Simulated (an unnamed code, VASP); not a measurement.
## Two plane-wave programs on MoN2

```
CELL_PARAMETERS angstrom
2.88784 0.00000 0.00000
-1.44392 2.50094 0.00000
0.00000 0.00000 4.62054
ATOMIC_POSITIONS crystal
Mo 0.00000 0.00000 0.00000
N 0.33333 0.66667 0.25000
N 0.66667 0.33333 0.75000
```

Alike in both runs: task relaxation of cell and atoms; functional PBE; k mesh 14 × 14 × 8; occupations fermi-dirac, width 0.03 eV; no spin polarisation.

```csv
,VASP,unnamed code
version,VASP 6.6.1,unnamed code
potentials or method,"VASP PAW PBE potentials, release 64 (Mo_sv, N)","PAW with the unnamed code's default frozen-core files, scalar-relativistic"
plane-wave cutoff (eV),600,420
valence electrons in the cell,24,24
```

|  | VASP | unnamed code | unnamed code less VASP |
| --- | --- | --- | --- |
| relaxed volume (Å³/atom) | 13.60 | 14.28 | +0.684 |
| relaxed length of the cell vector where the two differ most in proportion (Å) | 5.256 | 5.529 | +0.2721 |

One of these differences is far larger than is usual between the two programs; its cause wasn't traced.

Noted on VASP's run: the volume moved by over 15 %.
